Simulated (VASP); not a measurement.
V:

```
V
1.0
    -1.51200    1.51200    1.51200
     1.51200   -1.51200    1.51200
     1.51200    1.51200   -1.51200
V
1
Direct
  0.00000 0.00000 0.00000
```

```yaml
Program: VASP 6.6.1
Task: relaxation of cell and atoms
Functional: PBE
Potentials_or_basis: VASP PAW PBE potentials, release 64 (V_sv)
Cutoff: 500 eV
k_mesh: 15 × 15 × 15
Occupations: fermi-dirac, width 0.1 eV
Spin: no spin polarisation
```

At the start: pressure -4.3 GPa; volume 13.83 Å³/atom.

Question: Where does the relaxation end?

Answer: Over 3 steps the energy falls by 4.7 meV/atom and the volume is 13.49 Å³/atom (-2.4 %); space group Im-3m (No. 229, to 0.1 Å) before and after.

The path:
```
step  energy change (eV)  largest force (eV/Å)  pressure (GPa)  volume (Å³)
   1              0.0000                0.0000           -4.32        13.83
   2              0.0022                0.0000            5.74        13.09
   3             -0.0047                0.0000           -0.02        13.49
```

Final structure:
```yaml
crystal:
  lattice:
    - [-1.49964, 1.49964, 1.49964]
    - [1.49964, -1.49964, 1.49964]
    - [1.49964, 1.49964, -1.49964]
  atoms:
    - { symbol: V, position: [0.00000, 0.00000, 0.00000] }
```

The PBE cell relaxation behind this took 40 s on one MPI rank of Intel Xeon 8481C. The command was `mpirun -np 1 vasp_std > vasp.out`. The host was shared with other jobs, which can slow a run.
